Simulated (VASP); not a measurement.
Set up this calculation in VASP 6.6.1, as the native input.

```
Task                   : single point
Functional             : PBE
Potentials or basis    : VASP PAW PBE potentials, release 64 (Ba_sv, Zr_sv, O)
Cutoff                 : 600 eV
k mesh                 : 6 × 6 × 6
Occupations            : gaussian, width 0.02 eV
Spin                   : no spin polarisation
Dipole correction      : no
Further INCAR settings : ALGO = Normal; EDIFF = 1e-06; NBANDS = 28
```

The structure of BaZrO3 lies in POSCAR:

```
BaZrO3
1.0
    4.2271782528      0.0000000000      0.0000000000
    0.0000000000      4.2271782528      0.0000000000
    0.0000000000      0.0000000000      4.2271782528
Ba Zr O
1 1 3
Direct
    0.0000000000      0.0000000000      0.0000000000
    0.5000000000      0.5000000000      0.5000000000
    0.0000000000      0.5000000000      0.5000000000
    0.5000000000      0.0000000000      0.5000000000
    0.5000000000      0.5000000000      0.0000000000
```

These files were run (other wordings do the same):

INCAR

```
PREC     = Accurate       # precision mode
ENCUT    = 600            # plane-wave cutoff, eV
EDIFF    = 1E-6           # SCF threshold, eV
ISMEAR   = 0              # smearing method
SIGMA    = 0.02           # smearing width, eV
LREAL    = F              # projectors in reciprocal space
LASPH    = T              # aspherical terms in the spheres
NELM     = 120            # most SCF steps
ALGO     = Normal         # electronic algorithm
ISIF     = 2              # what is computed and relaxed
LWAVE    = F              # write WAVECAR
LCHARG   = F              # write CHGCAR
GGA      = PE             # functional
NBANDS   = 28             # bands
GGA_COMPAT= F
```

KPOINTS

```
Automatic mesh
0
Gamma
  6 6 6
```

Potentials or basis: VASP PAW PBE potentials, release 64 (Ba_sv, Zr_sv, O).

The run is started by

```sh
$ cat potpaw_PBE.64/Ba_sv/POTCAR potpaw_PBE.64/Zr_sv/POTCAR potpaw_PBE.64/O/POTCAR > POTCAR
$ mpirun -np 1 vasp_std > vasp.out
```

Results of the run:

| Item | Value |
| --- | --- |
| Pressure | 0.8 GPa |
| Band gap on the k mesh | 3.13 eV (least direct gap 3.38 eV) |

Caveat: spin-orbit coupling is left out, which moves the levels of the heavy elements.

It took 58 s on 1 thread of Intel Xeon 8481C, on a shared host, peak memory 0.23 GiB.
